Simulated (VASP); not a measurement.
# AlCu4 (P2_13) in VASP: further runs

Runs on AlCu4. Level: r2SCAN. Tasks: single point.

All numbers are computed with VASP 6.6.1; they aren't measurements. Logs are shortened: lines on timing, memory, paths and dates and some standing lists are left out, and cuts for length are marked.

## Step 1: The cell of the first run

It takes space group P2_13 (No. 198, cubic). Conventional cell: a = 6.308 Å, b = 6.308 Å, c = 6.308 Å, α = 90.00°, β = 90.00°, γ = 90.00°. Al (site symmetry 3) has 12 Cu at 2.38 to 2.67 Å within 3.1 Å. Cu (site symmetry 3) has 3 Al at 2.38 Å and 9 Cu at 2.53 to 2.67 Å within 3.1 Å. Within 3.3 Å of Cu (site symmetry 1) lie 11 Cu at 2.53 to 3.27 Å and 3 Al at 2.55 to 2.67 Å.

## Step 2: Single point, r2SCAN (12.55 Å³/atom)

POSCAR

```
AlCu4
1.0
    6.3079109284      0.0000000000      0.0000000000
    0.0000000000      6.3079109284      0.0000000000
    0.0000000000      0.0000000000      6.3079109284
Al Cu
4 16
Direct
    0.4397976377      0.9397976377      0.5602023623
    0.9397976377      0.5602023623      0.4397976377
    0.5602023623      0.4397976377      0.9397976377
    0.0602023623      0.0602023623      0.0602023623
    0.8085690956      0.3085690956      0.1914309044
    0.3085690956      0.1914309044      0.8085690956
    0.1914309044      0.8085690956      0.3085690956
    0.6914309044      0.6914309044      0.6914309044
    0.0477500045      0.8753652214      0.7007554231
    0.2992445769      0.5477500045      0.6246347786
    0.3753652214      0.7992445769      0.9522499955
    0.5477500045      0.6246347786      0.2992445769
    0.7992445769      0.9522499955      0.3753652214
    0.8753652214      0.7007554231      0.0477500045
    0.9522499955      0.3753652214      0.7992445769
    0.7007554231      0.0477500045      0.8753652214
    0.6246347786      0.2992445769      0.5477500045
    0.4522499955      0.1246347786      0.2007554231
    0.2007554231      0.4522499955      0.1246347786
    0.1246347786      0.2007554231      0.4522499955
```

INCAR.step1

```
SYSTEM = AlCu4
  PREC = Accurate
  ENCUT = 520
  ISMEAR = 0
  SIGMA = 0.1
  LREAL = Auto
  LASPH = .TRUE.
  NELM = 100
  NBANDS = 110
  GGA = PE
  ALGO = Normal
  EDIFF = 1E-4
  LWAVE = .TRUE.
  LCHARG = .FALSE.
```

INCAR.step2

```
SYSTEM = AlCu4
  PREC = Accurate
  ENCUT = 520
  EDIFF = 1E-6
  ISMEAR = 0
  SIGMA = 0.1
  LREAL = Auto
  LASPH = .TRUE.
  NELM = 100
  ALGO = Normal
  ISIF = 2
  LWAVE = .FALSE.
  LCHARG = .FALSE.
  METAGGA = R2SCAN
  LMIXTAU = .TRUE.
  NBANDS = 110
  ISTART = 1
```

KPOINTS

```
Automatic mesh
0
G
  6 6 6
  0 0 0
```

Potentials or basis: VASP PAW PBE potentials, release 64 (Al, Cu).

Launch:

```sh
$ cat potpaw_PBE.64/Al/POTCAR potpaw_PBE.64/Cu/POTCAR > POTCAR
$ cp INCAR.step1 INCAR
$ mpirun -np 1 vasp_std > vasp.out
$ cp INCAR.step2 INCAR
$ mpirun -np 1 vasp_std > vasp.out
```

OUTCAR:

```text
SYSTEM = AlCu4
   PREC = Accurate
   ENCUT = 520
   EDIFF = 1E-6
   ISMEAR = 0
   LREAL = Auto
   LASPH = .TRUE.
   NELM = 100
   ISIF = 2
   METAGGA = R2SCAN
   ISTART = 1

 ion  position               nearest neighbor table
   1  0.440  0.940  0.560-   6 2.38   7 2.38   8 2.38  18 2.55  17 2.55  13 2.55   9 2.66  10 2.66
                            11 2.66  12 2.67  16 2.67  20 2.67
   2  0.940  0.560  0.440-   5 2.38   7 2.38   8 2.38  15 2.55  10 2.55  20 2.55  14 2.66  12 2.66
                            13 2.66  17 2.67  19 2.67   9 2.67
   3  0.560  0.440  0.940-   5 2.38   6 2.38   8 2.38  12 2.55  11 2.55  19 2.55  16 2.66  17 2.66
                            15 2.66  10 2.67  18 2.67  14 2.67
   4  0.060  0.060  0.060-   5 2.38   6 2.38   7 2.38   9 2.55  14 2.55  16 2.55  18 2.66  19 2.66
                            20 2.66  11 2.67  15 2.67  13 2.67
   5  0.809  0.309  0.191-   2 2.38   3 2.38   4 2.38  13 2.53  17 2.53  18 2.53  14 2.67  15 2.67
                            19 2.67  20 2.67  12 2.67  16 2.67
   6  0.309  0.191  0.809-   1 2.38   3 2.38   4 2.38  10 2.53  15 2.53  20 2.53  16 2.67  18 2.67
                            11 2.67  17 2.67  19 2.67   9 2.67
   7  0.191  0.809  0.309-   1 2.38   2 2.38   4 2.38  11 2.53  12 2.53  19 2.53  13 2.67   9 2.67
                            20 2.67  14 2.67  10 2.67  18 2.67
   8  0.691  0.691  0.691-   1 2.38   2 2.38   3 2.38   9 2.53  14 2.53  16 2.53  10 2.67  12 2.67
                            17 2.67  11 2.67  13 2.67  15 2.67
   9  0.048  0.875  0.701-   8 2.53   4 2.55  13 2.63  20 2.63  10 2.65  11 2.65   1 2.66   7 2.67
[... 9 lines left out ...]
  14  0.875  0.701  0.048-   8 2.53   4 2.55  15 2.63  19 2.63  12 2.65  13 2.65   2 2.66   5 2.67
                             3 2.67   7 2.67  16 2.68   9 2.68
  15  0.952  0.375  0.799-   6 2.53   2 2.55  14 2.63  19 2.63  17 2.65  16 2.65   3 2.66   5 2.67
                             4 2.67   8 2.67  10 2.68  20 2.68
  16  0.701  0.048  0.875-   8 2.53   4 2.55  11 2.63  18 2.63  17 2.65  15 2.65   3 2.66   6 2.67
                             1 2.67   5 2.67  14 2.68   9 2.68
  17  0.625  0.299  0.548-   5 2.53   1 2.55  10 2.63  12 2.63  15 2.65  16 2.65   3 2.66   8 2.67
                             2 2.67   6 2.67  13 2.68  18 2.68
  18  0.452  0.125  0.201-   5 2.53   1 2.55  11 2.63  16 2.63  19 2.65  20 2.65   4 2.66   6 2.67
                             3 2.67   7 2.67  13 2.68  17 2.68
  19  0.201  0.452  0.125-   7 2.53   3 2.55  14 2.63  15 2.63  18 2.65  20 2.65   4 2.66   5 2.67
                             2 2.67   6 2.67  11 2.68  12 2.68
  20  0.125  0.201  0.452-   6 2.53   2 2.55   9 2.63  13 2.63  18 2.65  19 2.65   4 2.66   7 2.67
                             1 2.67   5 2.67  10 2.68  15 2.68

  LATTYP: Found a simple cubic cell.
 ALAT       =     6.3079109284

  Lattice vectors:

 A1 = (   6.3079109284,   0.0000000000,   0.0000000000)
 A2 = (   0.0000000000,   6.3079109284,   0.0000000000)
 A3 = (   0.0000000000,   0.0000000000,   6.3079109284)

Analysis of symmetry for initial positions (statically):
=====================================================================
 Subroutine PRICEL returns:
 Original cell was already a primitive cell.

 Routine SETGRP: Setting up the symmetry group for a
 simple cubic supercell.

 Subroutine GETGRP returns: Found 12 space group operations
 (whereof  3 operations were pure point group operations)
 out of a pool of 48 trial point group operations.

The static configuration has the point symmetry C_3 .
 The point group associated with its full space group is T   .

Analysis of symmetry for dynamics (positions and initial velocities):
=====================================================================
 Subroutine PRICEL returns:
 Original cell was already a primitive cell.

 Routine SETGRP: Setting up the symmetry group for a
 simple cubic supercell.

 Subroutine GETGRP returns: Found 12 space group operations
 (whereof  3 operations were pure point group operations)
 out of a pool of 48 trial point group operations.

The dynamic configuration has the point symmetry C_3 .
 The point group associated with its full space group is T   .

 Subroutine INISYM returns: Found 12 space group operations
 (whereof  3 operations are pure point group operations),
 and found     1 'primitive' translations

----------------------------------------------------------------------------------------

                                     Primitive cell

  volume of cell :     250.9901

  direct lattice vectors                    reciprocal lattice vectors
     6.307910928  0.000000000  0.000000000     0.158531091  0.000000000  0.000000000
     0.000000000  6.307910928  0.000000000     0.000000000  0.158531091  0.000000000
[... 62 lines left out ...]
     0.000000000  0.026421848  0.000000000     0.000000000  0.166666667  0.000000000
     0.000000000  0.000000000  0.026421848     0.000000000  0.000000000  0.166666667

  Length of vectors
     0.026421848  0.026421848  0.026421848

  Shift w.r.t. Gamma in fractional coordinates (k-lattice)
     0.000000000  0.000000000  0.000000000

 Subroutine IBZKPT returns following result:
 ===========================================

 Found     24 irreducible k-points:

 Following reciprocal coordinates:
            Coordinates               Weight
  0.000000  0.000000  0.000000      1.000000
  0.166667  0.000000  0.000000      6.000000
  0.333333  0.000000  0.000000      6.000000
  0.500000  0.000000  0.000000      3.000000
  0.166667  0.166667  0.000000     12.000000
  0.333333  0.166667  0.000000     12.000000
[... 16 lines left out ...]
  0.500000  0.500000  0.333333      6.000000
  0.500000  0.500000  0.500000      1.000000
   k-points           NKPTS =     24   k-points in BZ     NKDIM =     24   number of bands    NBANDS=    110
   number of dos      NEDOS =    301   number of ions     NIONS =     20
   total plane-waves  NPLWV = 110592
   dimension x,y,z NGX =    48 NGY =   48 NGZ =   48
   dimension x,y,z NGXF=    96 NGYF=   96 NGZF=   96
   ions per type =               4  16
   NGX,Y,Z   is equivalent  to a cutoff of  12.65, 12.65, 12.65 a.u.
   NGXF,Y,Z  is equivalent  to a cutoff of  25.30, 25.30, 25.30 a.u.
 SYSTEM =  AlCu4
   PREC   = accura    normal or accurate (medium, high low for compatibility)
   ISTART =      1    job   : 0-new  1-cont  2-samecut
   ICHARG =      0    charge: 1-file 2-atom 10-const
   ISPIN  =      1    spin polarized calculation?
   LNONCOLLINEAR =      F non collinear calculations
   LSORBIT =      F    spin-orbit coupling
   LASPH  =      T    aspherical Exc in radial PAW
   ENCUT  =  520.0 eV  38.22 Ry    6.18 a.u.  11.73 11.73 11.73*2*pi/ulx,y,z
   NELM   =    100;   NELMIN=  2; NELMDL=  0     # of ELM steps
   EDIFF  = 0.1E-05   stopping-criterion for ELM
   LREAL  =      T    real-space projection
   EDIFFG = 0.1E-04   stopping-criterion for IOM
   NSW    =      0    number of steps for IOM
   IBRION =     -1    ionic relax: 0-MD 1-quasi-New 2-CG
   NFREE  =      0    steps in history (QN), initial steepest desc. (CG)
   ISIF   =      2    stress and relaxation
   ISYM   =      2    0-nonsym 1-usesym 2-fastsym
   POTIM  = 0.5000    time-step for ionic-motion
   TEBEG  =    0.0;   TEEND  =   0.0 temperature during run
   PSTRESS=    0.0 pullay stress
   NELECT =     188.0000    total number of electrons
   NUPDOWN=      -1.0000    fix difference up-down
   EMIN   =  10.00;   EMAX   =-10.00  energy-range for DOS
   EFERMI =   0.00;   METHOD = LEGACY
   ISMEAR =     0;   SIGMA  =   0.10  broadening in eV -4-tet -1-fermi 0-gaus
   EFERMI_NEDOS =   21; number of points for ismear=-14 and -15
   IALGO  =     38    algorithm
   IMIX   =      4    mixing-type and parameters
     AMIX     =   0.40;   BMIX     =  1.00
     AMIX_MAG =   1.60;   BMIX_MAG =  1.00
  volume/ion in A,a.u.               =      12.55        84.69
  Fermi-wavevector in a.u.,A,eV,Ry     =   1.486764  2.809576 30.075212  2.210466
  Thomas-Fermi vector in A             =   2.600009
   LORBIT       =      0    0 simple, 1 ext, 2 COOP (PROOUT), +10 PAW based schemes
   METAGGA = R2SCAN    functional components
   LHFCALC =     F    Hartree Fock is set to
   AEXX    =    0.0000 exact exchange contribution
   IVDW    =     0    specifies the selected vdW correction
   LEPSILON=     F    determine dielectric tensor
   LRPA    =     F    only Hartree local field effects (RPA)
 non-spin polarized calculation
 Gauss-broadening in eV      SIGMA  =   0.10
  energy-cutoff  :      520.00
  volume of cell :      250.99
 maximum number of plane-waves:      6816
   NGX = 23   NGY = 23   NGZ = 23

 number of electron     187.9999929 magnetization

 Free energy of the ion-electron system (eV)
  ---------------------------------------------------
  ext. energy  EPLUGINS =         0.00000000
  ---------------------------------------------------
  free energy    TOTEN  =      -202.66314609 eV

  energy without entropy =     -202.63854169  energy(sigma->0) =     -202.65084389

 E-fermi :   7.5128     XC(G=0): -13.0980

 val. band max:        7.4896465562   @ k =   0.3333   0.1667   0.1667
 cond. band min:       7.5422774201   @ k =   0.3333   0.3333   0.0000
 fundamental gap:      0.0526308639
 Fermi energy:         7.5127783658

 k-point     1 :       0.0000    0.0000    0.0000
  band No.  band energies     occupation
      1      -2.8784      2.00000
      2       0.2407      2.00000
      3       0.2407      2.00000
      4       0.2407      2.00000
      5       1.2365      2.00000
      6       1.2365      2.00000
[... 2605 lines left out ...]
    105      11.4495      0.00000
    106      11.4495      0.00000
 [bands above 106 left out]

------------------------ aborting loop because EDIFF is reached ----------------------------------------

  FORCE on cell =-STRESS in cart. coord.  units (eV):
  Direction    XX          YY          ZZ          XY          YZ          ZX
  --------------------------------------------------------------------------------------
  -------------------------------------------------------------------------------------
  Total       -5.6981392     -5.6981392     -5.6981392      0.0000000     -0.0000000      0.0000000
  in kB      -36.3736584    -36.3736584    -36.3736584      0.0000000     -0.0000000      0.0000000
  external PRESSURE =     -36.3736584 kB  Pullay stress =       0.0000000 kB

 VOLUME and BASIS-vectors are now :
 -----------------------------------------------------------------------------
  energy-cutoff  :      520.00
  volume of cell :      250.99
      direct lattice vectors                 reciprocal lattice vectors
     6.307910928  0.000000000  0.000000000     0.158531091  0.000000000  0.000000000
     0.000000000  6.307910928  0.000000000     0.000000000  0.158531091  0.000000000
     0.000000000  0.000000000  6.307910928     0.000000000  0.000000000  0.158531091

 POSITION                                       TOTAL-FORCE (eV/Angst)
 -----------------------------------------------------------------------------------
      2.77420      5.92816      3.53371        -0.001721     -0.001721      0.001721
      5.92816      3.53371      2.77420        -0.001721      0.001721     -0.001721
      3.53371      2.77420      5.92816         0.001721     -0.001721     -0.001721
      0.37975      0.37975      0.37975         0.001721      0.001721      0.001721
      5.10038      1.94643      1.20753         0.006325      0.006325     -0.006325
      1.94643      1.20753      5.10038         0.006325     -0.006325      0.006325
[... 12 lines left out ...]
      1.26635      2.85275      0.78619        -0.010904     -0.011224      0.000671
      0.78619      1.26635      2.85275         0.000671     -0.010904     -0.011224
 -----------------------------------------------------------------------------------
    total drift:                                0.000000     -0.000003     -0.000000

  FREE ENERGIE OF THE ION-ELECTRON SYSTEM (eV)
  ---------------------------------------------------
  free  energy   TOTEN  =      -202.6631460861 eV

  energy  without entropy=     -202.6385416925  energy(sigma->0) =     -202.65084389
```

Run time: 67 min. Hardware: 1 thread of Oxide Virtual Turin-like, shared host; peak memory 0.6 GiB.

What came out:

```yaml
Free_energy: -202.6631 eV
Pressure: -3.6 GPa
Largest_force: 0.016 eV/Å
Band_gap_on_the_k_mesh: zero (bands 94 and 95 overlap by 1.06 eV)
```

Forces in eV/Å, atoms in the order of the input:
```
Al  -0.002 -0.002  0.002
Al  -0.002  0.002 -0.002
Al   0.002 -0.002 -0.002
Al   0.002  0.002  0.002
Cu   0.006  0.006 -0.006
Cu   0.006 -0.006  0.006
Cu  -0.006  0.006  0.006
Cu  -0.006 -0.006 -0.006
Cu   0.011 -0.001 -0.011
Cu   0.011  0.011  0.001
Cu  -0.001  0.011 -0.011
Cu   0.011  0.001  0.011
Cu   0.011 -0.011 -0.001
Cu  -0.001 -0.011  0.011
Cu  -0.011 -0.001  0.011
Cu  -0.011  0.011 -0.001
Cu   0.001  0.011  0.011
Cu  -0.011  0.001 -0.011
Cu  -0.011 -0.011  0.001
Cu   0.001 -0.011 -0.011
```

Caveat: the cell stands under tension; the PAW data sets were made with another functional, which shifts forces and pressure a little.

(Continued in part 2 of 2.)

The gap in the log of VASP goes by the Fermi energy; the results here count the filled bands.